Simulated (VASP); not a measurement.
# Si9O16 (a cell with a defect) in VASP: single point with PBE

Aim: the single point of Si9O16 (a cell with a defect) with PBE.

Program: VASP 6.6.1. These are calculated values, not measurements. Logs are shortened: lines on timing, memory, paths and dates and some standing lists are left out, and cuts for length are marked.

## 1. The cell of the first run

The cell holds a defect, 25 atoms: a = 5.903 Å, b = 5.903 Å, c = 5.333 Å, α = 90.00°, β = 90.00°, γ = 90.00°.

## 2. Single point, PBE

Contents of INCAR:

```
PREC = Accurate ; ENCUT = 520
EDIFF = 1E-7 ; ISMEAR = -1
SIGMA = 0.05 ; LREAL = Auto
LASPH = T ; NELM = 80
ALGO = Normal ; ISIF = 2
LWAVE = F ; LCHARG = F
GGA = PE ; NBANDS = 84
```

Contents of KPOINTS:

```
Automatic mesh
0
Gamma
  2 2 2
```

Contents of POSCAR:

```
Si9O16
1.0
   -4.1738000000     -4.1738000000      0.0000000000
    4.1738000000     -4.1738000000      0.0000000000
    0.0000000000      0.0000000000      5.3326000000
Si O
9 16
Direct
    0.5100966710      0.5283039551      0.0002609130
    0.0243455792      0.4811345382      0.2442413467
    0.4829729004      0.3891417755      0.5002499614
    0.0244330961      0.4811402342      0.7563358734
   -0.0056561688     -0.0087828924      0.0002651771
    0.4821766749      0.0245426637      0.2359457397
   -0.0200711448     -0.0309350353      0.5002546616
    0.4821944534      0.0245103497      0.7645725310
    0.6633263902      0.6948866465      0.5003813491
    0.2028309054      0.4995686874      0.0003298193
   -0.0038641415      0.1812580486      0.2500272611
    0.8109204854      0.4954897552      0.0002864432
    0.0228325861      0.7877968198      0.2372482810
    0.2148746871      0.4753605246      0.5002552467
   -0.0038552941      0.1812679553      0.7505107224
    0.8611534721      0.4845943292      0.5003261021
    0.0228318255      0.7877900681      0.7632748215
    0.6959919025      0.0206891066      0.0002640506
    0.5045680880      0.7369832195      0.2239591075
    0.2908808963      0.0119012073      0.0002652169
    0.4784912632      0.3142948148      0.2063037679
    0.6413545041      0.1152719071      0.5001983537
    0.5044140808      0.7369805677      0.7766383016
    0.2900442273      0.0078490006      0.5002582755
    0.4784419600      0.3142967528      0.7941834763
```

Potentials or basis: VASP PAW PBE potentials, release 64 (Si, O).

The run is started by

```bash
> cat potpaw_PBE.64/Si/POTCAR potpaw_PBE.64/O/POTCAR > POTCAR
> mpirun -np 1 vasp_std > vasp.out
```

OUTCAR:

```text
PREC = Accurate
   ENCUT = 520
   EDIFF = 1E-7
   ISMEAR = -1
   LREAL = Auto
   LASPH = T
   NELM = 80
   ISIF = 2
   GGA = PE

 ion  position               nearest neighbor table
   1  0.510  0.528  0.000-  21 1.68  25 1.68  23 1.71  19 1.72  12 1.79  10 1.82   3 2.79   3 2.79
                             9 2.98   9 2.98
   2  0.024  0.481  0.244-  16 1.67  10 1.68  14 1.77  11 1.78  13 1.81  12 1.81   4 2.60   4 2.73
                             9 2.83   3 3.08
   3  0.483  0.389  0.500-  25 1.63  21 1.63  14 1.66  22 1.87   9 2.10  16 2.30  24 2.52  19 2.53
                            23 2.53   6 2.57   8 2.57   1 2.79   1 2.79   4 3.08   2 3.08
   4  0.024  0.481  0.756-  16 1.67  10 1.68  14 1.77  15 1.78  17 1.81  12 1.81   2 2.60   2 2.73
                             9 2.83   3 3.08
   5  0.994  0.991  0.000-  11 1.74  15 1.74  13 1.75  17 1.75  20 1.75  18 1.77   7 2.67   7 2.67
                             6 3.15   8 3.15
   6  0.482  0.025  0.236-  20 1.69  19 1.70  21 1.72  22 1.78  18 1.78  24 1.81   8 2.51   3 2.57
                             9 2.63   8 2.82   5 3.15
   7  0.980  0.969  0.500-  13 1.78  17 1.78  11 1.83  15 1.83  24 1.84  22 2.18   9 2.47   5 2.67
                             5 2.67
   8  0.482  0.025  0.765-  20 1.69  23 1.70  25 1.72  22 1.78  18 1.78  24 1.81   6 2.51   3 2.57
                             9 2.63   6 2.82   5 3.15
   9  0.663  0.695  0.500-  16 1.70  23 1.76  19 1.76   3 2.10   7 2.47  22 2.48   8 2.63   6 2.63
                             4 2.83   2 2.83   1 2.98   1 2.98
  10  0.203  0.500  0.000-   2 1.68   4 1.68   1 1.82
  11  0.996  0.181  0.250-   5 1.74   2 1.78   7 1.83
  12  0.811  0.495  0.000-   1 1.79   2 1.81   4 1.81
  13  0.023  0.788  0.237-   5 1.75   7 1.78   2 1.81
  14  0.215  0.475  0.500-   3 1.66   4 1.77   2 1.77
  15  0.996  0.181  0.751-   5 1.74   4 1.78   7 1.83
  16  0.861  0.485  0.500-   4 1.67   2 1.67   9 1.70   3 2.30
  17  0.023  0.788  0.763-   5 1.75   7 1.78   4 1.81
  18  0.696  0.021  0.000-   5 1.77   8 1.78   6 1.78
  19  0.505  0.737  0.224-   6 1.70   1 1.72   9 1.76   3 2.53
  20  0.291  0.012  0.000-   6 1.69   8 1.69   5 1.75
  21  0.478  0.314  0.206-   3 1.63   1 1.68   6 1.72
  22  0.641  0.115  0.500-   6 1.78   8 1.78   3 1.87   7 2.18   9 2.48
  23  0.504  0.737  0.777-   8 1.70   1 1.71   9 1.76   3 2.53
  24  0.290  0.008  0.500-   6 1.81   8 1.81   7 1.84   3 2.52
  25  0.478  0.314  0.794-   3 1.63   1 1.68   8 1.72

  LATTYP: Found a simple tetragonal cell.
 ALAT       =     5.9026445666
 C/A-ratio  =     0.9034255646

  Lattice vectors:

 A1 = (  -4.1738000000,  -4.1738000000,   0.0000000000)
 A2 = (   4.1738000000,  -4.1738000000,   0.0000000000)
 A3 = (   0.0000000000,   0.0000000000,   5.3326000000)

Analysis of symmetry for initial positions (statically):
=====================================================================
 Subroutine PRICEL returns:
 Original cell was already a primitive cell.

 Routine SETGRP: Setting up the symmetry group for a
 simple tetragonal supercell.

 Subroutine GETGRP returns: Found  1 space group operations
 (whereof  1 operations were pure point group operations)
 out of a pool of 16 trial point group operations.

The static configuration has the point symmetry C_1 .

Analysis of symmetry for dynamics (positions and initial velocities):
=====================================================================
 Subroutine PRICEL returns:
 Original cell was already a primitive cell.

 Routine SETGRP: Setting up the symmetry group for a
 simple tetragonal supercell.

 Subroutine GETGRP returns: Found  1 space group operations
 (whereof  1 operations were pure point group operations)
 out of a pool of 16 trial point group operations.

The dynamic configuration has the point symmetry C_1 .

 Subroutine INISYM returns: Found  1 space group operations
 (whereof  1 operations are pure point group operations),
 and found     1 'primitive' translations

----------------------------------------------------------------------------------------

                                     Primitive cell

  volume of cell :     185.7943

  direct lattice vectors                    reciprocal lattice vectors
    -4.173800000 -4.173800000  0.000000000    -0.119794911 -0.119794911  0.000000000
     4.173800000 -4.173800000  0.000000000     0.119794911 -0.119794911  0.000000000
[... 61 lines left out ...]

 KPOINTS: Automatic mesh

Automatic generation of k-mesh.
 Grid dimensions read from file:
 generate k-points for:    2    2    2

 Generating k-lattice:

  Cartesian coordinates                     Fractional coordinates (reciprocal lattice)
    -0.059897456 -0.059897456  0.000000000     0.500000000  0.000000000  0.000000000
     0.059897456 -0.059897456  0.000000000     0.000000000  0.500000000  0.000000000
     0.000000000  0.000000000  0.093762892     0.000000000  0.000000000  0.500000000

  Length of vectors
     0.084707794  0.084707794  0.093762892

  Shift w.r.t. Gamma in fractional coordinates (k-lattice)
     0.000000000  0.000000000  0.000000000

 Subroutine IBZKPT returns following result:
 ===========================================

 Found      8 irreducible k-points:

 Following reciprocal coordinates:
            Coordinates               Weight
  0.000000  0.000000  0.000000      1.000000
  0.500000  0.000000  0.000000      1.000000
  0.000000  0.500000  0.000000      1.000000
  0.500000  0.500000  0.000000      1.000000
  0.000000  0.000000  0.500000      1.000000
  0.500000  0.000000  0.500000      1.000000
  0.000000  0.500000  0.500000      1.000000
  0.500000  0.500000  0.500000      1.000000
   k-points           NKPTS =      8   k-points in BZ     NKDIM =      8   number of bands    NBANDS=     84
   number of dos      NEDOS =    301   number of ions     NIONS =     25
   total plane-waves  NPLWV =  92160
   dimension x,y,z NGX =    48 NGY =   48 NGZ =   40
   dimension x,y,z NGXF=    96 NGYF=   96 NGZF=   80
   ions per type =               9  16
   NGX,Y,Z   is equivalent  to a cutoff of  13.52, 13.52, 12.47 a.u.
   NGXF,Y,Z  is equivalent  to a cutoff of  27.04, 27.04, 24.94 a.u.
 SYSTEM =  unknown system
   PREC   = accura    normal or accurate (medium, high low for compatibility)
   ISTART =      0    job   : 0-new  1-cont  2-samecut
   ICHARG =      2    charge: 1-file 2-atom 10-const
   ISPIN  =      1    spin polarized calculation?
   LNONCOLLINEAR =      F non collinear calculations
   LSORBIT =      F    spin-orbit coupling
   LASPH  =      T    aspherical Exc in radial PAW
   ENCUT  =  520.0 eV  38.22 Ry    6.18 a.u.  10.98 10.98  9.92*2*pi/ulx,y,z
   NELM   =     80;   NELMIN=  2; NELMDL= -5     # of ELM steps
   EDIFF  = 0.1E-06   stopping-criterion for ELM
   LREAL  =      T    real-space projection
   EDIFFG = 0.1E-05   stopping-criterion for IOM
   NSW    =      0    number of steps for IOM
   IBRION =     -1    ionic relax: 0-MD 1-quasi-New 2-CG
   NFREE  =      0    steps in history (QN), initial steepest desc. (CG)
   ISIF   =      2    stress and relaxation
   ISYM   =      2    0-nonsym 1-usesym 2-fastsym
   POTIM  = 0.5000    time-step for ionic-motion
   TEBEG  =    0.0;   TEEND  =   0.0 temperature during run
   PSTRESS=    0.0 pullay stress
   NELECT =     132.0000    total number of electrons
   NUPDOWN=      -1.0000    fix difference up-down
   EMIN   =  10.00;   EMAX   =-10.00  energy-range for DOS
   EFERMI =   0.00;   METHOD = LEGACY
   ISMEAR =    -1;   SIGMA  =   0.05  broadening in eV -4-tet -1-fermi 0-gaus
   EFERMI_NEDOS =   21; number of points for ismear=-14 and -15
   IALGO  =     38    algorithm
   IMIX   =      4    mixing-type and parameters
     AMIX     =   0.40;   BMIX     =  1.00
     AMIX_MAG =   1.60;   BMIX_MAG =  1.00
  volume/ion in A,a.u.               =       7.43        50.15
  Fermi-wavevector in a.u.,A,eV,Ry     =   1.460793  2.760499 29.033697  2.133917
  Thomas-Fermi vector in A             =   2.577201
   LORBIT       =      0    0 simple, 1 ext, 2 COOP (PROOUT), +10 PAW based schemes
   GGA     = PE    functional components
   LHFCALC =     F    Hartree Fock is set to
   AEXX    =    0.0000 exact exchange contribution
   IVDW    =     0    specifies the selected vdW correction
   LEPSILON=     F    determine dielectric tensor
   LRPA    =     F    only Hartree local field effects (RPA)
 non-spin polarized calculation
  energy-cutoff  :      520.00
  volume of cell :      185.79
 maximum number of plane-waves:      5016
 NGX is ok and might be reduce to    48

 number of electron     131.9999974 magnetization

 Free energy of the ion-electron system (eV)
  ---------------------------------------------------
  ext. energy  EPLUGINS =         0.00000000
  ---------------------------------------------------
  free energy    TOTEN  =      -175.77367689 eV

  energy without entropy =     -175.77367689  energy(sigma->0) =     -175.77367689

 E-fermi :  13.3545     XC(G=0): -12.5928

 val. band max:       12.1937044323   @ k =   0.5000   0.0000   0.5000
 cond. band min:      14.6738702587   @ k =   0.0000   0.5000   0.0000
 fundamental gap:      2.4801658264
 Fermi energy:        13.3544850739

 k-point     1 :       0.0000    0.0000    0.0000
  band No.  band energies     occupation
      1     -13.9923      2.00000
      2     -12.4978      2.00000
      3     -11.7247      2.00000
      4     -11.4688      2.00000
      5     -11.2355      2.00000
      6     -11.0850      2.00000
[... 637 lines left out ...]
     77      19.1319      0.00000
     78      19.3048      0.00000
 [bands above 78 left out]

------------------------ aborting loop because EDIFF is reached ----------------------------------------

  FORCE on cell =-STRESS in cart. coord.  units (eV):
  Direction    XX          YY          ZZ          XY          YZ          ZX
  --------------------------------------------------------------------------------------
  -------------------------------------------------------------------------------------
  Total       66.7058015     41.5505920     65.7414906      6.2085395      0.0098586     -0.0109116
  in kB      575.2305140    358.3071911    566.9148798     53.5386921      0.0850144     -0.0940950
  external PRESSURE =     500.1508617 kB  Pullay stress =       0.0000000 kB

 VOLUME and BASIS-vectors are now :
 -----------------------------------------------------------------------------
  energy-cutoff  :      520.00
  volume of cell :      185.79
      direct lattice vectors                 reciprocal lattice vectors
    -4.173800000 -4.173800000  0.000000000    -0.119794911 -0.119794911  0.000000000
     4.173800000 -4.173800000  0.000000000     0.119794911 -0.119794911  0.000000000
     0.000000000  0.000000000  5.332600000     0.000000000  0.000000000  0.187525785

 POSITION                                       TOTAL-FORCE (eV/Angst)
 -----------------------------------------------------------------------------------
      0.07599     -4.33408      0.00139         0.058301      0.013975      0.005103
      1.90655     -2.10977      1.30244         0.035613     -0.019723      0.018700
     -0.39163     -3.64003      2.66763         0.028525     -0.110306     -0.002177
      1.90620     -2.11016      4.03324         0.037795     -0.016345     -0.017990
     -0.01305     -8.28733      0.00141        -0.036927      0.001728     -0.001276
     -1.91007     -2.11495      1.25820        -0.027159      0.021915      0.041635
[... 17 lines left out ...]
     -1.17783     -1.24335      2.66768         0.004757     -0.009535      0.000485
     -0.68511     -3.30873      4.23506        -0.043635     -0.002727      0.009441
 -----------------------------------------------------------------------------------
    total drift:                               -0.000510      0.019593     -0.001241

  FREE ENERGIE OF THE ION-ELECTRON SYSTEM (eV)
  ---------------------------------------------------
  free  energy   TOTEN  =      -175.7736768879 eV

  energy  without entropy=     -175.7736768879  energy(sigma->0) =     -175.77367689
```

It took 2 min on 1 thread of Intel Xeon 6975P-C (Granite Rapids), shared host; peak memory 0.31 GiB.

What came out:

```
Free energy            : -175.7737 eV
Pressure               : 50.0 GPa
Largest force          : 0.114 eV/Å
Band gap on the k mesh : 2.48 eV
```

Forces in eV/Å, atoms in the order of the input:
```
Si   0.058  0.014  0.005
Si   0.036 -0.020  0.019
Si   0.029 -0.110 -0.002
Si   0.038 -0.016 -0.018
Si  -0.037  0.002 -0.001
Si  -0.027  0.022  0.042
Si   0.041  0.031  0.002
Si  -0.017  0.013 -0.043
Si   0.001 -0.039 -0.010
O   -0.012 -0.014 -0.003
O    0.012 -0.010 -0.008
O   -0.006  0.023 -0.002
O   -0.024 -0.008 -0.036
O    0.018  0.020 -0.001
O    0.010 -0.008  0.008
O    0.010  0.030 -0.003
O   -0.029 -0.011  0.042
O   -0.038 -0.027 -0.002
O   -0.039  0.058 -0.010
O    0.036  0.038  0.001
O   -0.039 -0.005 -0.007
O    0.061 -0.029  0.009
O   -0.043  0.058  0.009
O    0.005 -0.010  0.000
O   -0.044 -0.003  0.009
```

Stress tensor (GPa, compression positive):
```
57.52  5.35 -0.01
 5.35 35.83  0.01
-0.01  0.01 56.69
```

Caveat: the k points lie up to 0.59 Å⁻¹ apart.
